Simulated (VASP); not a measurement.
CuO:

```
Cu O
1.0
     0.00000   -2.11656   -2.11656
    -2.11656    0.00000   -2.11656
     2.11656    2.11656   -4.23312
Cu O
2 2
Direct
  0.50389 0.47699 0.48801
  0.00389 0.97699 0.98801
  0.74611 0.77301 0.76199
  0.24611 0.27301 0.26199
```

| Property | Result |
| --- | --- |
| Program | VASP 6.6.1 |
| Task | relaxation of cell and atoms |
| Functional | PBE |
| Potentials or basis | VASP PAW PBE potentials, release 64 (Cu, O) |
| Cutoff | 600 eV |
| k mesh | 10 × 10 × 6 |
| Occupations | fermi-dirac, width 0.05 eV |
| Spin | no spin polarisation |

At the start: pressure 5.9 GPa; volume 9.48 Å³/atom.

Task: How do energy, volume and symmetry change on relaxing?

Result: Over 27 steps the energy falls by 60.5 meV/atom and the volume is 9.56 Å³/atom (+0.9 %); space group Cm (No. 8, to 0.1 Å) before, Fm-3m (No. 225, to 0.1 Å).

Step by step:
| step | energy change (eV) | largest force (eV/Å) | pressure (GPa) | volume (Å³) |
| --- | --- | --- | --- | --- |
| 1 | 0.0000 | 1.2481 | 5.91 | 37.93 |
| 2 | -0.1788 | 0.3351 | -5.97 | 39.87 |
| 3 | -0.1788 | 0.3315 | -5.76 | 39.89 |
| 4 | -0.2360 | 0.1169 | 0.18 | 38.30 |
| 5 | -0.2366 | 0.0929 | 0.69 | 38.16 |
| 6 | -0.2366 | 0.0864 | 0.86 | 38.12 |
| 7 | -0.2393 | 0.0113 | 0.22 | 38.25 |
| 8 | -0.2395 | 0.0215 | -0.25 | 38.31 |
| 9 | -0.2403 | 0.0266 | 0.47 | 38.25 |
| 10 | -0.2406 | 0.0293 | 0.45 | 38.22 |
| 11 | -0.2410 | 0.0360 | 0.92 | 38.15 |
| 12 | -0.2412 | 0.0334 | 0.58 | 38.18 |
| 13 | -0.2417 | 0.0300 | -0.04 | 38.26 |
| 14 | -0.2418 | 0.0294 | 0.02 | 38.29 |
| 15 | -0.2417 | 0.0275 | -0.68 | 38.34 |
| 16 | -0.2418 | 0.0300 | 0.04 | 38.30 |
| 17 | -0.2418 | 0.0286 | -0.30 | 38.31 |
| 18 | -0.2418 | 0.0297 | -0.32 | 38.31 |
| 19 | -0.2419 | 0.0225 | -0.01 | 38.27 |
| 20 | -0.2419 | 0.0187 | 0.09 | 38.25 |
| 21 | -0.2419 | 0.0107 | 0.53 | 38.19 |
| 22 | -0.2419 | 0.0195 | 0.11 | 38.23 |
| 23 | -0.2420 | 0.0135 | 0.23 | 38.21 |
| 24 | -0.2420 | 0.0073 | 0.17 | 38.22 |
| 25 | -0.2421 | 0.0071 | 0.15 | 38.25 |
| 26 | -0.2421 | 0.0103 | -0.02 | 38.25 |
| 27 | -0.2421 | 0.0052 | -0.11 | 38.25 |

Final structure:
```xyz
4
Lattice="-0.0006 -2.1212 -2.1214 -2.1231 0.0010 -2.1228 2.1221 2.1251 -4.2457" Properties=species:S:1:pos:R:3 pbc="T T T"
Cu   -0.0007    0.0021   -4.2444
Cu   -0.0009    2.1258   -6.3680
O    -0.0014    0.0040   -6.3680
O    -0.0005    0.0015   -2.1230
```

The PBE cell relaxation behind this (4 atoms in its input) needed 48 min on one MPI rank of virtual AMD Turin. Launch command: `mpirun -np 1 vasp_std > vasp.out`. The host was shared with other jobs, which can slow a run.
